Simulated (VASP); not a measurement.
Input of a VASP 6.6.1 run:

Contents of INCAR:

```
SYSTEM = Yb2BiN2
PREC = Accurate
ENCUT = 520
EDIFF = 1E-6
ISMEAR = -1
SIGMA = 0.1
LREAL = .False.
LASPH = .True.
NELM = 80
ALGO = Normal
ISIF = 2
LWAVE = .False.
LCHARG = .True.
GGA = PE
LELF = .True.
LVHAR = .True.
NBANDS = 44
```

Contents of KPOINTS:

```
Automatic mesh
0
Gamma
  6 6 6
  0 0 0
```

The input POSCAR:

```
Yb2BiN2
1.0
    0.0000000000      3.9145870000      0.0000000000
    3.9145870000      0.0000000000      0.0000000000
    1.9572940000      1.9572940000     -6.2506670000
N Yb Bi
2 2 1
Direct
    0.2500000000      0.7500000000      0.5000000000
    0.7500000000      0.2500000000      0.5000000000
    0.3440000000      0.3440000000      0.3120000000
    0.6560000000      0.6560000000      0.6880000000
    0.0000000000      0.0000000000      0.0000000000
```

Potentials or basis: VASP PAW PBE potentials, release 64 (N, Yb, Bi_d).

Run with:

```sh
$ cat potpaw_PBE.64/N/POTCAR potpaw_PBE.64/Yb/POTCAR potpaw_PBE.64/Bi_d/POTCAR > POTCAR
$ mpirun -np 1 vasp_std > vasp.out
```

Problem. What does it give for the pressure?

Solution. -1.9 GPa.

Problem. Estimate the largest force.

Solution. 1.953 eV/Å.

Stress tensor (GPa, compression positive):
```
-1.33  0.00  0.00
 0.00 -1.33  0.00
 0.00  0.00 -2.95
```

Caveat: spin-orbit coupling is left out, which moves the levels of the heavy elements; without U or exact exchange the f levels are misplaced, which can close gaps and shift moments and volumes; forces of over 1 eV/Å act on the atoms, so gaps and moduli don't describe the material at rest. Spin polarisation is off, so any magnetic state and its effect on volume and gap are missing.

Timing: the PBE single point behind this (5 atoms in its input) took 9.8 min on one MPI rank of Intel Xeon Platinum 8375C (Ice Lake). The host was shared with other jobs.
